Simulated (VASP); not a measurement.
# Cr (I4/mmm) in VASP: notebook

Cr is run at these levels: PBEsol; tasks: single point.

Everything below comes from runs of VASP 6.6.1. Logs are shortened: lines on timing, memory, paths and dates and some standing lists are left out, and cuts for length are marked.

### 1 The cell of the first run

The structure is tetragonal, space group I4/mmm (No. 139). The conventional cell has a = 2.645 Å, b = 2.645 Å, c = 2.916 Å, α = 90.00°, β = 90.00°, γ = 90.00°. Cr (site symmetry 4/mmm) has 14 Cr at 2.37 to 2.92 Å within 3.1 Å.

### 2 Single point, PBEsol (biaxial strain in the a-b plane: -6.0 %)

The input, INCAR:

```
PREC = Accurate ; ENCUT = 520
EDIFF = 1E-7 ; ISMEAR = 0
SIGMA = 0.1 ; LREAL = False
LASPH = True ; NELM = 100
ALGO = Normal ; ISIF = 2
LWAVE = False ; LCHARG = False
GGA = PS ; NBANDS = 19
```

The input, KPOINTS:

```
regular mesh
0
Gamma
  14 14 14
```

The input, POSCAR:

```
Cr
1.0
    2.6454314030      0.0000000000      0.0000000000
    0.0000000000      2.6454314030      0.0000000000
    0.0000000000      0.0000000000      2.9156031208
Cr
2
Direct
    0.0000000000      0.0000000000      0.0000000000
    0.5000000000      0.5000000000      0.5000000000
```

Potentials or basis: VASP PAW PBE potentials, release 64 (Cr_pv).

Command:

```sh
$ cat potpaw_PBE.64/Cr_pv/POTCAR > POTCAR
$ mpirun -np 1 vasp_std > vasp.out
```

OUTCAR:

```text
PREC = Accurate
   ENCUT = 520
   EDIFF = 1E-7
   ISMEAR = 0
   LREAL = False
   LASPH = True
   NELM = 100
   ISIF = 2
   GGA = PS

 ion  position               nearest neighbor table
   1  0.000  0.000  0.000-   2 2.37   2 2.37   2 2.37   2 2.37   2 2.37   2 2.37   2 2.37   2 2.37

   2  0.500  0.500  0.500-   1 2.37   1 2.37   1 2.37   1 2.37   1 2.37   1 2.37   1 2.37   1 2.37

  LATTYP: Found a simple tetragonal cell.
 ALAT       =     2.6454314030
 C/A-ratio  =     1.1021276596

  Lattice vectors:

 A1 = (   2.6454314030,   0.0000000000,   0.0000000000)
 A2 = (   0.0000000000,   2.6454314030,   0.0000000000)
 A3 = (   0.0000000000,   0.0000000000,   2.9156031208)

Analysis of symmetry for initial positions (statically):
=====================================================================
 Subroutine PRICEL returns following result:

  LATTYP: Found a body centered tetragonal cell.
 ALAT       =     2.6454314030
 C/A-ratio  =     1.1021276596

  Lattice vectors:

 A1 = (  -1.3227157015,  -1.3227157015,  -1.4578015604)
 A2 = (   1.3227157015,   1.3227157015,  -1.4578015604)
 A3 = (   1.3227157015,  -1.3227157015,   1.4578015604)

   2 primitive cells build up your supercell.

 Routine SETGRP: Setting up the symmetry group for a
 simple tetragonal supercell.

 Subroutine GETGRP returns: Found 16 space group operations
 (whereof 16 operations were pure point group operations)
 out of a pool of 16 trial point group operations.

The static configuration has the point symmetry D_4h.

Analysis of symmetry for dynamics (positions and initial velocities):
=====================================================================
 Subroutine PRICEL returns following result:

  LATTYP: Found a body centered tetragonal cell.
 ALAT       =     2.6454314030
 C/A-ratio  =     1.1021276596

  Lattice vectors:

 A1 = (  -1.3227157015,  -1.3227157015,  -1.4578015604)
 A2 = (   1.3227157015,   1.3227157015,  -1.4578015604)
 A3 = (   1.3227157015,  -1.3227157015,   1.4578015604)

   2 primitive cells build up your supercell.

 Routine SETGRP: Setting up the symmetry group for a
 simple tetragonal supercell.

 Subroutine GETGRP returns: Found 16 space group operations
 (whereof 16 operations were pure point group operations)
 out of a pool of 16 trial point group operations.

The dynamic configuration has the point symmetry D_4h.

 Subroutine INISYM returns: Found 16 space group operations
 (whereof 16 operations are pure point group operations),
 and found     2 'primitive' translations

----------------------------------------------------------------------------------------

                                     Primitive cell

  volume of cell :      10.2021

  direct lattice vectors                    reciprocal lattice vectors
    -1.322715701 -1.322715701 -1.457801560    -0.000000000 -0.378010180 -0.342982209
     1.322715701  1.322715701 -1.457801560     0.378010180  0.000000000 -0.342982209
     1.322715701 -1.322715702  1.457801560     0.378010180 -0.378010180  0.000000000

  length of vectors
     2.371568899  2.371568899  2.371568899     0.510419917  0.510419917  0.534587123

  position of ions in fractional coordinates (direct lattice)
     0.000000000  0.000000000  0.000000000

  ion indices of the primitive-cell ions
   primitive index   ion index
                 1           1

----------------------------------------------------------------------------------------

 KPOINTS: regular mesh

Automatic generation of k-mesh.
 Grid dimensions read from file:
 generate k-points for:   14   14   14

 Generating k-lattice:

  Cartesian coordinates                     Fractional coordinates (reciprocal lattice)
     0.027000727  0.000000000  0.000000000     0.071428571  0.000000000  0.000000000
     0.000000000  0.027000727  0.000000000     0.000000000  0.071428571  0.000000000
     0.000000000  0.000000000  0.024498729     0.000000000  0.000000000  0.071428571

  Length of vectors
     0.027000727  0.027000727  0.024498729

  Shift w.r.t. Gamma in fractional coordinates (k-lattice)
     0.000000000  0.000000000  0.000000000

 Subroutine IBZKPT returns following result:
 ===========================================

 Found    288 irreducible k-points:

 Following reciprocal coordinates:
            Coordinates               Weight
  0.000000  0.000000  0.000000      1.000000
  0.071429  0.000000  0.000000      4.000000
  0.142857  0.000000  0.000000      4.000000
  0.214286  0.000000  0.000000      4.000000
  0.285714  0.000000  0.000000      4.000000
  0.357143  0.000000  0.000000      4.000000
[... 16 lines left out ...]
  0.285714  0.214286  0.000000      8.000000
  0.357143  0.214286  0.000000      8.000000
 [... further k-points ...]
   k-points           NKPTS =    288   k-points in BZ     NKDIM =    288   number of bands    NBANDS=     19
   number of dos      NEDOS =    301   number of ions     NIONS =      2
   total plane-waves  NPLWV =   9600
   dimension x,y,z NGX =    20 NGY =   20 NGZ =   24
   dimension x,y,z NGXF=    40 NGYF=   40 NGZF=   48
   ions per type =               2
   NGX,Y,Z   is equivalent  to a cutoff of  12.57, 12.57, 13.68 a.u.
   NGXF,Y,Z  is equivalent  to a cutoff of  25.14, 25.14, 27.37 a.u.
 SYSTEM =  unknown system
   PREC   = accura    normal or accurate (medium, high low for compatibility)
   ISTART =      0    job   : 0-new  1-cont  2-samecut
   ICHARG =      2    charge: 1-file 2-atom 10-const
   ISPIN  =      1    spin polarized calculation?
   LNONCOLLINEAR =      F non collinear calculations
   LSORBIT =      F    spin-orbit coupling
   LASPH  =      T    aspherical Exc in radial PAW
   ENCUT  =  520.0 eV  38.22 Ry    6.18 a.u.   4.92  4.92  5.42*2*pi/ulx,y,z
   NELM   =    100;   NELMIN=  2; NELMDL= -5     # of ELM steps
   EDIFF  = 0.1E-06   stopping-criterion for ELM
   LREAL  =      F    real-space projection
   EDIFFG = 0.1E-05   stopping-criterion for IOM
   NSW    =      0    number of steps for IOM
   IBRION =     -1    ionic relax: 0-MD 1-quasi-New 2-CG
   NFREE  =      0    steps in history (QN), initial steepest desc. (CG)
   ISIF   =      2    stress and relaxation
   ISYM   =      2    0-nonsym 1-usesym 2-fastsym
   POTIM  = 0.5000    time-step for ionic-motion
   TEBEG  =    0.0;   TEEND  =   0.0 temperature during run
   PSTRESS=    0.0 pullay stress
   NELECT =      24.0000    total number of electrons
   NUPDOWN=      -1.0000    fix difference up-down
   EMIN   =  10.00;   EMAX   =-10.00  energy-range for DOS
   EFERMI =   0.00;   METHOD = LEGACY
   ISMEAR =     0;   SIGMA  =   0.10  broadening in eV -4-tet -1-fermi 0-gaus
   EFERMI_NEDOS =   21; number of points for ismear=-14 and -15
   IALGO  =     38    algorithm
   IMIX   =      4    mixing-type and parameters
     AMIX     =   0.40;   BMIX     =  1.00
     AMIX_MAG =   1.60;   BMIX_MAG =  1.00
  volume/ion in A,a.u.               =      10.20        68.85
  Fermi-wavevector in a.u.,A,eV,Ry     =   1.728110  3.265655 40.631962  2.986365
  Thomas-Fermi vector in A             =   2.803107
   LORBIT       =      0    0 simple, 1 ext, 2 COOP (PROOUT), +10 PAW based schemes
   GGA     = PS    functional components
   LHFCALC =     F    Hartree Fock is set to
   AEXX    =    0.0000 exact exchange contribution
   IVDW    =     0    specifies the selected vdW correction
   LEPSILON=     F    determine dielectric tensor
   LRPA    =     F    only Hartree local field effects (RPA)
 non-spin polarized calculation
 Gauss-broadening in eV      SIGMA  =   0.10
  energy-cutoff  :      520.00
  volume of cell :       20.40
 maximum number of plane-waves:       562
 NGX is ok and might be reduce to    20
   NGX =  9   NGY =  9   NGZ = 11

 number of electron      24.0000023 magnetization

 Free energy of the ion-electron system (eV)
  ---------------------------------------------------
  ext. energy  EPLUGINS =         0.00000000
  ---------------------------------------------------
  free energy    TOTEN  =       -20.15765726 eV

  energy without entropy =      -20.15026805  energy(sigma->0) =      -20.15396265

 E-fermi :  12.7378     XC(G=0): -14.5759

 val. band max:       12.7337902886   @ k =   0.3571   0.0000   0.2143
 cond. band min:      12.7401397096   @ k =   0.4286   0.0000   0.2143
 fundamental gap:      0.0063494210
 Fermi energy:        12.7378258398

 k-point     1 :       0.0000    0.0000    0.0000
  band No.  band energies     occupation
      1     -30.7612      2.00000
      2     -30.4746      2.00000
      3     -30.4746      2.00000
      4     -29.6818      2.00000
      5     -29.6576      2.00000
      6     -29.6576      2.00000
[... 11 lines left out ...]
     18      19.9053      0.00000
     19      19.9059      0.00000

 k-point     2 :       0.0714    0.0000    0.0000
  band No.  band energies     occupation
      1     -30.7467      2.00000
      2     -30.4824      2.00000
      3     -30.4632      2.00000
      4     -29.6941      2.00000
      5     -29.6869      2.00000
      6     -29.6665      2.00000
[... 11 lines left out ...]
     18      19.9052      0.00000
     19      19.9059      0.00000

 k-point     3 :       0.1429    0.0000    0.0000
  band No.  band energies     occupation
      1     -30.7039      2.00000
      2     -30.5026      2.00000
      3     -30.4297      2.00000
      4     -29.7699      2.00000
      5     -29.7307      2.00000
      6     -29.6932      2.00000
[... 11 lines left out ...]
     18      19.9051      0.00000
     19      19.9059      0.00000

 k-point     4 :       0.2143    0.0000    0.0000
  band No.  band energies     occupation
      1     -30.6353      2.00000
      2     -30.5267      2.00000
      3     -30.3763      2.00000
      4     -29.8941      2.00000
      5     -29.7903      2.00000
      6     -29.7367      2.00000
[... 407 lines left out ...]
     18      19.9048      0.00000
     19      19.9058      0.00000

 k-point    23 :       0.2857    0.2143    0.0000
  band No.  band energies     occupation
      1     -30.7297      2.00000
      2     -30.4591      2.00000
      3     -30.3500      2.00000
      4     -30.1269      2.00000
      5     -29.9309      2.00000
      6     -29.7171      2.00000
[... 11 lines left out ...]
     18      19.9045      0.00000
     19      19.9058      0.00000

 k-point    24 :       0.3571    0.2143    0.0000
  band No.  band energies     occupation
      1     -30.7546      2.00000
      2     -30.4922      2.00000
      3     -30.3730      2.00000
      4     -30.0445      2.00000
      5     -30.0052      2.00000
      6     -29.7582      2.00000
[... 11 lines left out ...]
     18      19.2908      0.00000
     19      19.9066      0.00000

 [... further k-points ...]
[... 5 lines left out ...]
  --------------------------------------------------------------------------------------
  -------------------------------------------------------------------------------------
  Total        5.6605574      5.6605574      0.5665030      0.0000000      0.0000000      0.0000000
  in kB      444.4760532    444.4760532     44.4827233      0.0000000      0.0000000      0.0000000
  external PRESSURE =     311.1449433 kB  Pullay stress =       0.0000000 kB

 VOLUME and BASIS-vectors are now :
 -----------------------------------------------------------------------------
  energy-cutoff  :      520.00
  volume of cell :       20.40
      direct lattice vectors                 reciprocal lattice vectors
     2.645431403  0.000000000  0.000000000     0.378010180  0.000000000  0.000000000
     0.000000000  2.645431403  0.000000000     0.000000000  0.378010180  0.000000000
     0.000000000  0.000000000  2.915603121     0.000000000  0.000000000  0.342982209

 POSITION                                       TOTAL-FORCE (eV/Angst)
 -----------------------------------------------------------------------------------
      0.00000      0.00000      0.00000         0.000000      0.000000     -0.000000
      1.32272      1.32272      1.45780        -0.000000     -0.000000      0.000000
 -----------------------------------------------------------------------------------
    total drift:                               -0.000000      0.000000      0.000000

  FREE ENERGIE OF THE ION-ELECTRON SYSTEM (eV)
  ---------------------------------------------------
  free  energy   TOTEN  =       -20.1576572584 eV

  energy  without entropy=      -20.1502680467  energy(sigma->0) =      -20.15396265
```

Wall time 33 s (1 thread of Intel Xeon 6975P-C (Granite Rapids), shared host); peak memory 0.19 GiB.

Results:

```
Free energy            : -20.1577 eV
Pressure               : 31.1 GPa
Band gap on the k mesh : zero (band 12 reaches 14.67 eV, above the bottom of band 13 at 12.12 eV)
```

Caveat: the cell differs from its parent crystal (biaxial strain in the a-b plane: -6.0 %); the PAW data sets were made with another functional, which shifts forces and pressure a little; the run has no spin polarisation. Spin polarisation is off, so any magnetic state and its effect on volume and gap are missing.

[end of part 1 of 2]
